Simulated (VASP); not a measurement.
# Tb4S in VASP: further runs, part 2 of 2

VASP 6.6.1. The steps go on from the part before.

## 4. Relaxation of cell and atoms, PBE

Contents of INCAR:

```
SYSTEM = Tb4S
PREC     = Accurate       ! precision mode
ENCUT    = 500            ! plane-wave cutoff, eV
EDIFF    = 1E-7           ! SCF threshold, eV
ISMEAR   = 0              ! smearing method
SIGMA    = 0.1            ! smearing width, eV
LREAL    = .False.        ! projectors in reciprocal space
LASPH    = .True.         ! aspherical terms in the spheres
NELM     = 200            ! most SCF steps
ALGO     = Normal         ! electronic algorithm
ISIF     = 3              ! what is computed and relaxed
LWAVE    = .False.        ! write WAVECAR
LCHARG   = .False.        ! write CHGCAR
GGA      = PE             ! functional
IBRION   = 2              ! ionic algorithm
NSW      = 100            ! ionic steps
EDIFFG   = -0.01          ! ionic threshold
GGA_COMPAT= .False.      
NELMIN   = 4            
LMAXMIX  = 6              ! l up to which the mixer works
```

Contents of KPOINTS:

```
regular mesh
0
Gamma
  8 8 8
  0 0 0
```

Contents of POSCAR:

```
Tb4S
1.0
   -3.2979452861      3.2979452861      3.2979452861
    3.2979452861     -3.2979452861      3.2979452861
    3.2979452861      3.2979452861     -3.2979452861
Tb S
4 1
Direct
    0.0000000000      0.0000000000      0.5000000000
    0.5000000000      0.0000000000      0.0000000000
    0.0000000000      0.5000000000      0.0000000000
    0.5000000000      0.5000000000      0.5000000000
    0.0000000000      0.0000000000      0.0000000000
```

Potentials or basis: VASP PAW PBE potentials, release 64 (Tb_3, S), 4f in core.

On the command line:

```
cat potpaw_PBE.64/Tb_3/POTCAR potpaw_PBE.64/S/POTCAR > POTCAR
mpirun -np 1 vasp_std > vasp.out
```

OUTCAR:

```text
SYSTEM = Tb4S
   PREC = Accurate
   ENCUT = 500
   EDIFF = 1E-7
   ISMEAR = 0
   LREAL = .False.
   LASPH = .True.
   NELM = 200
   ISIF = 3
   GGA = PE
   IBRION = 2
   NSW = 100
   EDIFFG = -0.01
   NELMIN = 4

 ion  position               nearest neighbor table
   1  0.000  0.000  0.500-   5 2.86   5 2.86   4 3.30   2 3.30   3 3.30   3 3.30   2 3.30   4 3.30

   2  0.500  0.000  0.000-   5 2.86   5 2.86   4 3.30   1 3.30   4 3.30   3 3.30   1 3.30   3 3.30

   3  0.000  0.500  0.000-   5 2.86   5 2.86   4 3.30   1 3.30   2 3.30   1 3.30   4 3.30   2 3.30

   4  0.500  0.500  0.500-   5 2.86   5 2.86   3 3.30   1 3.30   2 3.30   3 3.30   1 3.30   2 3.30

   5  0.000  0.000  0.000-   1 2.86   2 2.86   3 2.86   4 2.86   1 2.86   3 2.86   2 2.86   4 2.86

  LATTYP: Found a body centered cubic cell.
 ALAT       =     6.5958905722

  Lattice vectors:

 A1 = (  -3.2979452861,   3.2979452861,   3.2979452861)
 A2 = (   3.2979452861,  -3.2979452861,   3.2979452861)
 A3 = (   3.2979452861,   3.2979452861,  -3.2979452861)

Analysis of symmetry for initial positions (statically):
[... 232 lines left out ...]
 val. band max:        3.8380210550   @ k =   0.2500   0.1250  -0.0000
 cond. band min:       3.8523705094   @ k =   0.2500   0.0000   0.0000
 fundamental gap:      0.0143494544
 Fermi energy:         3.8410547737

 k-point     1 :       0.0000    0.0000    0.0000
  band No.  band energies     occupation
      1     -19.4139      2.00000
      2     -19.4139      2.00000
      3     -19.4139      2.00000
      4     -19.2763      2.00000
      5     -19.2763      2.00000
      6     -19.2763      2.00000
[... 661 lines left out ...]
     24       4.4945      0.00000
     25       4.5451      0.00000

 [... further k-points ...]

------------------------ aborting loop because EDIFF is reached ----------------------------------------

  FORCE on cell =-STRESS in cart. coord.  units (eV):
  Direction    XX          YY          ZZ          XY          YZ          ZX
  --------------------------------------------------------------------------------------
  -------------------------------------------------------------------------------------
  Total       -0.0414799     -0.0414799     -0.0414799      0.0000000     -0.0000000      0.0000000
  in kB       -0.4603360     -0.4603360     -0.4603360      0.0000000     -0.0000000      0.0000000
  external PRESSURE =      -0.4603360 kB  Pullay stress =       0.0000000 kB

 VOLUME and BASIS-vectors are now :
 -----------------------------------------------------------------------------
  energy-cutoff  :      500.00
  volume of cell :      144.37
      direct lattice vectors                 reciprocal lattice vectors
    -3.304743368  3.304743368  3.304743368     0.000000000  0.151297679  0.151297679
     3.304743368 -3.304743368  3.304743368     0.151297679  0.000000000  0.151297679
     3.304743368  3.304743368 -3.304743368     0.151297679  0.151297679  0.000000000

 POSITION                                       TOTAL-FORCE (eV/Angst)
 -----------------------------------------------------------------------------------
     -1.65237      4.95712      1.65237         0.000000      0.000000      0.000000
      4.95712      1.65237      1.65237        -0.000000     -0.000000     -0.000000
      1.65237     -1.65237      1.65237        -0.000000     -0.000000      0.000000
      1.65237      1.65237      1.65237         0.000000     -0.000000     -0.000000
      0.00000      6.60949      0.00000         0.000000     -0.000000      0.000000
 -----------------------------------------------------------------------------------
    total drift:                               -0.000000     -0.000000      0.000000

  FREE ENERGIE OF THE ION-ELECTRON SYSTEM (eV)
  ---------------------------------------------------
  free  energy   TOTEN  =       -23.6635928492 eV

  energy  without entropy=      -23.6266153397  energy(sigma->0) =      -23.64510409

 reached required accuracy - stopping structural energy minimisation
```

OSZICAR:

```text
N       E                     dE             d eps       ncg     rms          rms(c)
DAV:   1     0.187244959256E+03    0.18724E+03   -0.19512E+04  1450   0.145E+03
DAV:   2    -0.229262679667E+01   -0.18954E+03   -0.18736E+03  1510   0.379E+02
DAV:   3    -0.227497280311E+02   -0.20457E+02   -0.20083E+02  2136   0.656E+01
[... 15 lines left out ...]
DAV:   3    -0.236637098531E+02    0.14453E-02   -0.33354E-03  1716   0.317E-01    0.951E-02
DAV:   4    -0.236636053714E+02    0.10448E-03   -0.36395E-04  1863   0.123E-01    0.608E-02
DAV:   5    -0.236635935611E+02    0.11810E-04   -0.29929E-05  2028   0.324E-02    0.130E-02
DAV:   6    -0.236635928906E+02    0.67048E-06   -0.16156E-06  1798   0.644E-03    0.551E-03
DAV:   7    -0.236635928492E+02    0.41417E-07   -0.13148E-07  1116   0.188E-03
   2 F= -.23663593E+02 E0= -.23645104E+02  d E =-.528733E-03
```

Wall time 3.6 min (1 thread of Intel Xeon Platinum 8375C at 2.90GHz (Ice Lake), shared host); peak memory 0.31 GiB.

Results:

```yaml
Free_energy: -23.6636 eV
Relaxed_volume: 28.87 Å³/atom
Relaxed_cell: a = 5.724 Å, b = 5.724 Å, c = 5.724 Å, α = 109.47°, β = 109.47°, γ = 109.47°
Space_group_after_relaxing_to_0.1_Å: Im-3m (No. 229)
Energy_gained_by_relaxing: 0.1 meV/atom
Ionic_steps: 2
Pressure_after_relaxing: 0.0 GPa
Band_gap_on_the_k_mesh: zero (bands 21 and 22 overlap by 0.90 eV)
```

The path:
```
step  energy change (eV)  largest force (eV/Å)  pressure (GPa)  volume (Å³)
   1              0.0000                0.0000            0.24       143.48
   2             -0.0005                0.0000           -0.05       144.37
```

Final structure:
```
Tb S
1.0
    -3.30474    3.30474    3.30474
     3.30474   -3.30474    3.30474
     3.30474    3.30474   -3.30474
Tb S
4 1
Direct
  0.00000 0.00000 0.50000
  0.50000 0.00000 0.00000
  0.00000 0.50000 0.00000
  0.50000 0.50000 0.50000
  0.00000 0.00000 0.00000
```

Caveat: spin-orbit coupling is left out, which moves the levels of the heavy elements; the 4f electrons are frozen in the core, so they carry no moment and show no levels; the run has no spin polarisation. Spin polarisation is off, so any magnetic state and its effect on volume and gap are missing.

## 5. Summary

| task | cell | k mesh | gap on the mesh (eV) | pressure (GPa) |
| --- | --- | --- | --- | --- |
| single point | a = 5.712 Å, angles 109.5°, 5 atoms | 4 × 4 × 4 | none | 0.3 |
| single point | a = 5.717 Å, angles 109.5°, 5 atoms | 8 × 8 × 8 | none | 0.1 |
| relaxation of cell and atoms | relaxed from a = 5.712 Å, angles 109.5°, 5 atoms | 8 × 8 × 8 | none | 0.0 |

Alike in all rows: level PBE; potentials or basis VASP PAW PBE potentials, release 64 (Tb_3, S), 4f in core; no spin polarisation; cutoff (eV) 500; smearing gaussian 0.1 eV.

Caveats: spin-orbit coupling is left out, which moves the levels of the heavy elements; the 4f electrons are frozen in the core, so they carry no moment and show no levels; the run has no spin polarisation.

Absolute energies hang on the potentials; compare differences alone.
